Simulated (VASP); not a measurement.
Here is a VASP 6.6.1 calculation.

The input POSCAR:

```
Al2O3
1.0
    2.3795714516      1.3738462181      4.3316358130
   -2.3795714516      1.3738462181      4.3316358130
    0.0000000000     -2.7476924363      4.3316358130
Al O
4 6
Direct
    0.8519165699      0.8519165699      0.8519165699
    0.6480834301      0.6480834301      0.6480834301
    0.1480834301      0.1480834301      0.1480834301
    0.3519165699      0.3519165699      0.3519165699
    0.0594734954      0.4336622699      0.7634057596
    0.7530879970      0.0464332667      0.4570202612
    0.4467024986      0.7400477683      0.0697912580
    0.9467024986      0.5464332667      0.2634057596
    0.2530879970      0.9336622699      0.5697912580
    0.5594734954      0.2400477683      0.9570202612
```

File INCAR.step1:

```
  PREC = Accurate
  ENCUT = 660
  ISMEAR = 0
  SIGMA = 0.05
  LREAL = F
  LASPH = T
  NELM = 120
  NBANDS = 35
  GGA = PE
  ALGO = Normal
  EDIFF = 1E-5
  LWAVE = T
  LCHARG = F
  GGA_COMPAT = F
```

INCAR.step2

```
  PREC = Accurate
  ENCUT = 660
  EDIFF = 1E-6
  ISMEAR = 0
  SIGMA = 0.05
  LREAL = F
  LASPH = T
  NELM = 120
  ALGO = Normal
  ISIF = 2
  LWAVE = F
  LCHARG = F
  METAGGA = R2SCAN
  LMIXTAU = T
  NBANDS = 35
  ISTART = 1
  GGA_COMPAT = F
```

KPOINTS

```
regular mesh
0
Gamma
  6 6 6
```

Potentials or basis: VASP PAW PBE potentials, release 64 (Al, O).

Launch:

```sh
$ cat potpaw_PBE.64/Al/POTCAR potpaw_PBE.64/O/POTCAR > POTCAR
$ cp INCAR.step1 INCAR
$ mpirun -np 1 vasp_std > vasp.out
$ cp INCAR.step2 INCAR
$ mpirun -np 1 vasp_std > vasp.out
```

Q: What does it give for the pressure?

A: -0.3 GPa.

Q: Predict the largest force.

A: 0.875 eV/Å.

Q: Estimate the band gap on the k mesh.

A: 7.13 eV.

Stress tensor (GPa, compression positive):
```
-0.27 -0.28  0.37
-0.28 -0.22 -0.42
 0.37 -0.42 -0.29
```

Caveat: the cell differs from its parent crystal (all O atoms moved +0.062 Å, as atom 5 towards its neighbour atom 3 (Al) at 1.856 Å); the PAW data sets were made with another functional, which shifts forces and pressure a little. A k mesh can miss the band edges.

The r2SCAN single point behind this (10 atoms in its input) took 66 min on one MPI rank of Intel Xeon 8259CL. The host was shared with other jobs.
